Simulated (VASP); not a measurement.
A run of VASP 6.6.1 is set up as follows.

The input INCAR:

```
PREC = Accurate
ENCUT = 520
EDIFF = 1E-6
ISMEAR = -1
SIGMA = 0.05
LREAL = False
LASPH = True
NELM = 80
ALGO = Normal
ISIF = 2
LWAVE = False
LCHARG = False
GGA = PE
NBANDS = 14
```

KPOINTS

```
regular mesh
0
Gamma
  16 16 16
```

File POSCAR:

```
Rh
1.0
    0.0000000000      1.9010831212      1.9440174965
    1.9010831212      0.0000000000      1.9440174965
    1.9010831212      1.9010831212      0.0000000000
Rh
1
Direct
    0.0000000000      0.0000000000      0.0000000000
```

Potentials or basis: VASP PAW PBE potentials, release 64 (Rh_pv).

Run with:

```console
$ cat potpaw_PBE.64/Rh_pv/POTCAR > POTCAR
$ mpirun -np 1 vasp_std > vasp.out
```

Q: What does it give for the band gap on the k mesh?

A: Zero (an odd number of electrons rules out a gap without spin polarisation).

Q: Estimate the pressure.

A: 0.2 GPa.

Stress tensor (GPa, compression positive):
```
 1.95  0.00  0.00
 0.00  1.95  0.00
 0.00  0.00 -3.15
```

Caveat: the stress differs along the axes, from -3 to 2 GPa.

Timing: the PBE single point behind this needed 61 s of wall time on one MPI rank of Intel Xeon 8259CL. The host was shared with other jobs.
